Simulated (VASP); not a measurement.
# Os (Fm-3m) in VASP: notebook

Os is run at these levels: PBE; tasks: single point.

All numbers are computed with VASP 6.6.1; they aren't measurements. Logs are shortened: lines on timing, memory, paths and dates and some standing lists are left out, and cuts for length are marked.

## Step 1: The cell of the first run

It takes space group Fm-3m (No. 225, cubic). The conventional cell has a = 3.778 Å, b = 3.778 Å, c = 3.778 Å, α = 90.00°, β = 90.00°, γ = 90.00°. Within 3.5 Å of Os (site symmetry m-3m) lie 12 Os at 2.67 Å.

## Step 2: Single point, PBE (volume scaled by 0.9405)

Input file INCAR:

```
SYSTEM = Os
PREC     = Accurate       ! precision mode
ENCUT    = 520            ! plane-wave cutoff, eV
EDIFF    = 1E-7           ! SCF threshold, eV
ISMEAR   = -1             ! smearing method
SIGMA    = 0.05           ! smearing width, eV
LREAL    = .FALSE.        ! projectors in reciprocal space
LASPH    = .TRUE.         ! aspherical terms in the spheres
NELM     = 100            ! most SCF steps
ALGO     = Normal         ! electronic algorithm
ISIF     = 2              ! what is computed and relaxed
LWAVE    = .FALSE.        ! write WAVECAR
LCHARG   = .TRUE.         ! write CHGCAR
GGA      = PE             ! functional
LELF     = .TRUE.         ! ELF
LVHAR    = .TRUE.       
NBANDS   = 10             ! bands
```

Input file KPOINTS:

```
regular mesh
0
G
  17 17 17
  0 0 0
```

Input file POSCAR:

```
Os
1.0
    0.0000000000      1.8892206572      1.8892206572
    1.8892206572      0.0000000000      1.8892206572
    1.8892206572      1.8892206572      0.0000000000
Os
1
Direct
    0.0000000000      0.0000000000      0.0000000000
```

Potentials or basis: VASP PAW PBE potentials, release 64 (Os).

Started as:

```console
$ cat potpaw_PBE.64/Os/POTCAR > POTCAR
$ mpirun -np 1 vasp_std > vasp.out
```

OUTCAR:

```text
SYSTEM = Os
   PREC = Accurate
   ENCUT = 520
   EDIFF = 1E-7
   ISMEAR = -1
   LREAL = .FALSE.
   LASPH = .TRUE.
   NELM = 100
   ISIF = 2
   GGA = PE

 ion  position               nearest neighbor table
   1  0.000  0.000  0.000-

  LATTYP: Found a face centered cubic cell.
 ALAT       =     3.7784413144

  Lattice vectors:

 A1 = (   0.0000000000,   1.8892206572,   1.8892206572)
 A2 = (   1.8892206572,   0.0000000000,   1.8892206572)
 A3 = (   1.8892206572,   1.8892206572,   0.0000000000)

Analysis of symmetry for initial positions (statically):
=====================================================================
 Subroutine PRICEL returns:
 Original cell was already a primitive cell.

 Routine SETGRP: Setting up the symmetry group for a
 face centered cubic supercell.

 Subroutine GETGRP returns: Found 48 space group operations
 (whereof 48 operations were pure point group operations)
 out of a pool of 48 trial point group operations.

The static configuration has the point symmetry O_h .

Analysis of symmetry for dynamics (positions and initial velocities):
=====================================================================
 Subroutine PRICEL returns:
 Original cell was already a primitive cell.

 Routine SETGRP: Setting up the symmetry group for a
 face centered cubic supercell.

 Subroutine GETGRP returns: Found 48 space group operations
 (whereof 48 operations were pure point group operations)
 out of a pool of 48 trial point group operations.

The dynamic configuration has the point symmetry O_h .

 Subroutine INISYM returns: Found 48 space group operations
 (whereof 48 operations are pure point group operations),
 and found     1 'primitive' translations

----------------------------------------------------------------------------------------

                                     Primitive cell

  volume of cell :      13.4858

  direct lattice vectors                    reciprocal lattice vectors
     0.000000000  1.889220657  1.889220657    -0.264659397  0.264659397  0.264659397
     1.889220657  0.000000000  1.889220657     0.264659397 -0.264659397  0.264659397
     1.889220657  1.889220657  0.000000000     0.264659397  0.264659397 -0.264659397

  length of vectors
     2.671761476  2.671761476  2.671761476     0.458403522  0.458403522  0.458403522

  position of ions in fractional coordinates (direct lattice)
     0.000000000  0.000000000  0.000000000

  ion indices of the primitive-cell ions
   primitive index   ion index
                 1           1

----------------------------------------------------------------------------------------

 KPOINTS: regular mesh

Automatic generation of k-mesh.
 Grid dimensions read from file:
 generate k-points for:   17   17   17

 Generating k-lattice:

  Cartesian coordinates                     Fractional coordinates (reciprocal lattice)
    -0.015568200  0.015568200  0.015568200     0.058823529  0.000000000  0.000000000
     0.015568200 -0.015568200  0.015568200     0.000000000  0.058823529  0.000000000
     0.015568200  0.015568200 -0.015568200     0.000000000  0.000000000  0.058823529

  Length of vectors
     0.026964913  0.026964913  0.026964913

  Shift w.r.t. Gamma in fractional coordinates (k-lattice)
     0.000000000  0.000000000  0.000000000

 Subroutine IBZKPT returns following result:
 ===========================================

 Found    165 irreducible k-points:

 Following reciprocal coordinates:
            Coordinates               Weight
  0.000000  0.000000  0.000000      1.000000
  0.058824  0.000000  0.000000      8.000000
  0.117647  0.000000  0.000000      8.000000
  0.176471  0.000000  0.000000      8.000000
  0.235294  0.000000  0.000000      8.000000
  0.294118  0.000000  0.000000      8.000000
[... 16 lines left out ...]
 -0.176471  0.058824  0.000000     24.000000
 -0.117647  0.058824  0.000000     24.000000
 [... further k-points ...]
   k-points           NKPTS =    165   k-points in BZ     NKDIM =    165   number of bands    NBANDS=     10
   number of dos      NEDOS =    301   number of ions     NIONS =      1
   total plane-waves  NPLWV =   8000
   dimension x,y,z NGX =    20 NGY =   20 NGZ =   20
   dimension x,y,z NGXF=    40 NGYF=   40 NGZF=   40
   ions per type =               1
   NGX,Y,Z   is equivalent  to a cutoff of  12.44, 12.44, 12.44 a.u.
   NGXF,Y,Z  is equivalent  to a cutoff of  24.89, 24.89, 24.89 a.u.
 SYSTEM =  Os
   PREC   = accura    normal or accurate (medium, high low for compatibility)
   ISTART =      0    job   : 0-new  1-cont  2-samecut
   ICHARG =      2    charge: 1-file 2-atom 10-const
   ISPIN  =      1    spin polarized calculation?
   LNONCOLLINEAR =      F non collinear calculations
   LSORBIT =      F    spin-orbit coupling
   LASPH  =      T    aspherical Exc in radial PAW
   ENCUT  =  520.0 eV  38.22 Ry    6.18 a.u.   4.97  4.97  4.97*2*pi/ulx,y,z
   NELM   =    100;   NELMIN=  2; NELMDL= -5     # of ELM steps
   EDIFF  = 0.1E-06   stopping-criterion for ELM
   LREAL  =      F    real-space projection
   EDIFFG = 0.1E-05   stopping-criterion for IOM
   NSW    =      0    number of steps for IOM
   IBRION =     -1    ionic relax: 0-MD 1-quasi-New 2-CG
   NFREE  =      0    steps in history (QN), initial steepest desc. (CG)
   ISIF   =      2    stress and relaxation
   ISYM   =      2    0-nonsym 1-usesym 2-fastsym
   POTIM  = 0.5000    time-step for ionic-motion
   TEBEG  =    0.0;   TEEND  =   0.0 temperature during run
   PSTRESS=    0.0 pullay stress
   NELECT =       8.0000    total number of electrons
   NUPDOWN=      -1.0000    fix difference up-down
   EMIN   =  10.00;   EMAX   =-10.00  energy-range for DOS
   EFERMI =   0.00;   METHOD = LEGACY
   ISMEAR =    -1;   SIGMA  =   0.05  broadening in eV -4-tet -1-fermi 0-gaus
   EFERMI_NEDOS =   21; number of points for ismear=-14 and -15
   IALGO  =     38    algorithm
   IMIX   =      4    mixing-type and parameters
     AMIX     =   0.40;   BMIX     =  1.00
     AMIX_MAG =   1.60;   BMIX_MAG =  1.00
  volume/ion in A,a.u.               =      13.49        91.01
  Fermi-wavevector in a.u.,A,eV,Ry     =   1.375558  2.599427 25.744386  1.892159
  Thomas-Fermi vector in A             =   2.500883
   LORBIT       =      0    0 simple, 1 ext, 2 COOP (PROOUT), +10 PAW based schemes
   GGA     = PE    functional components
   LHFCALC =     F    Hartree Fock is set to
   AEXX    =    0.0000 exact exchange contribution
   IVDW    =     0    specifies the selected vdW correction
   LEPSILON=     F    determine dielectric tensor
   LRPA    =     F    only Hartree local field effects (RPA)
 non-spin polarized calculation
  energy-cutoff  :      520.00
  volume of cell :       13.49
 maximum number of plane-waves:       374
   NGX =  9   NGY =  9   NGZ =  9

 number of electron       8.0000000 magnetization

 Free energy of the ion-electron system (eV)
  ---------------------------------------------------
  ext. energy  EPLUGINS =         0.00000000
  ---------------------------------------------------
  free energy    TOTEN  =       -11.03812157 eV

  energy without entropy =      -11.02946713  energy(sigma->0) =      -11.03379435

 E-fermi :   9.9142     XC(G=0): -14.2693

 val. band max:        9.9124687541   @ k =   0.4706   0.2941   0.0000
 cond. band min:       9.9157269759   @ k =   0.0588   0.0000   0.0000
 fundamental gap:      0.0032582218
 Fermi energy:         9.9141904518

 k-point     1 :       0.0000    0.0000    0.0000
  band No.  band energies     occupation
      1      -1.2477      2.00000
      2       6.7405      2.00000
      3       6.7405      2.00000
      4       6.7405      2.00000
      5       9.9751      0.45646
      6       9.9751      0.45646
      7      24.1303      0.00000
      8      30.1778      0.00000
      9      30.1778      0.00000
     10      30.1778      0.00000

 k-point     2 :       0.0588    0.0000    0.0000
  band No.  band energies     occupation
      1      -1.0781      2.00000
      2       6.6344      2.00000
      3       6.8188      2.00000
      4       6.8188      2.00000
      5       9.9157      0.98464
      6       9.9157      0.98464
      7      24.4517      0.00000
      8      29.3192      0.00000
      9      30.4828      0.00000
     10      30.4828      0.00000

 k-point     3 :       0.1176    0.0000    0.0000
  band No.  band energies     occupation
      1      -0.5917      2.00000
      2       6.3694      2.00000
      3       7.0195      2.00000
      4       7.0195      2.00000
      5       9.7902      1.84547
      6       9.7902      1.84547
      7      25.3151      0.00000
      8      27.7866      0.00000
      9      31.3683      0.00000
     10      31.3683      0.00000

 k-point     4 :       0.1765    0.0000    0.0000
  band No.  band energies     occupation
      1       0.1341      2.00000
      2       6.0894      2.00000
      3       7.2242      2.00000
      4       7.2242      2.00000
      5       9.7579      1.91593
      6       9.7579      1.91593
      7      25.7666      0.00000
      8      27.0189      0.00000
      9      32.7557      0.00000
     10      32.7557      0.00000
[... 222 lines left out ...]
 k-point    22 :      -0.2353    0.0588    0.0000
  band No.  band energies     occupation
      1       1.3215      2.00000
      2       5.9180      2.00000
      3       7.2002      2.00000
      4       7.3459      2.00000
      5       9.6573      1.98833
      6      10.8152      0.00000
      7      24.3225      0.00000
      8      28.0343      0.00000
      9      33.4587      0.00000
     10      34.1401      0.00000

 k-point    23 :      -0.1765    0.0588    0.0000
  band No.  band energies     occupation
      1       0.5446      2.00000
      2       5.8935      2.00000
      3       7.2993      2.00000
      4       7.3728      2.00000
      5       9.3202      1.99999
      6      10.2876      0.00114
      7      25.6287      0.00000
      8      27.4426      0.00000
      9      32.1847      0.00000
     10      34.2304      0.00000

 k-point    24 :      -0.1176    0.0588    0.0000
  band No.  band energies     occupation
      1      -0.2287      2.00000
      2       6.1451      2.00000
      3       7.1625      2.00000
      4       7.1972      2.00000
      5       9.4065      1.99992
      6      10.0522      0.11910
      7      25.9288      0.00000
      8      27.3000      0.00000
      9      31.0723      0.00000
     10      32.5108      0.00000

 [... further k-points ...]

------------------------ aborting loop because EDIFF is reached ----------------------------------------

  FORCE on cell =-STRESS in cart. coord.  units (eV):
  Direction    XX          YY          ZZ          XY          YZ          ZX
  --------------------------------------------------------------------------------------
  -------------------------------------------------------------------------------------
  Total        2.3765424      2.3765424      2.3765424     -0.0000000      0.0000000      0.0000000
  in kB      282.3436994    282.3436994    282.3436994     -0.0000000      0.0000000      0.0000000
  external PRESSURE =     282.3436994 kB  Pullay stress =       0.0000000 kB

 VOLUME and BASIS-vectors are now :
 -----------------------------------------------------------------------------
  energy-cutoff  :      520.00
  volume of cell :       13.49
      direct lattice vectors                 reciprocal lattice vectors
     0.000000000  1.889220657  1.889220657    -0.264659397  0.264659397  0.264659397
     1.889220657  0.000000000  1.889220657     0.264659397 -0.264659397  0.264659397
     1.889220657  1.889220657  0.000000000     0.264659397  0.264659397 -0.264659397

 POSITION                                       TOTAL-FORCE (eV/Angst)
 -----------------------------------------------------------------------------------
      0.00000      0.00000      0.00000        -0.000000      0.000000      0.000000
 -----------------------------------------------------------------------------------
    total drift:                                0.000000      0.000000     -0.000000

  FREE ENERGIE OF THE ION-ELECTRON SYSTEM (eV)
  ---------------------------------------------------
  free  energy   TOTEN  =       -11.0381215689 eV

  energy  without entropy=      -11.0294671304  energy(sigma->0) =      -11.03379435
```

Wall time 15 s (1 thread of Intel Xeon Platinum 8259CL at 2.50GHz (Skylake/Cascade Lake), shared host); peak memory 0.15 GiB.

Results:

- Free energy: -11.0381 eV
- Pressure: 28.2 GPa
- Band gap on the k mesh: zero (band 4 reaches 12.48 eV, above the bottom of band 5 at 8.28 eV)

Levels at points of the mesh, in eV from the Fermi level:
| k point | band 1 | band 2 | band 3 | band 4 | band 5 | band 6 | band 7 | band 8 |
| --- | --- | --- | --- | --- | --- | --- | --- | --- |
| (0.00, 0.00, 0.00) | -11.16 | -3.17 | -3.17 | -3.17 | 0.06 | 0.06 | 14.22 | 20.26 |

Caveat: spin-orbit coupling is left out, which moves the levels of the heavy elements.

(Continued in part 2 of 2.)
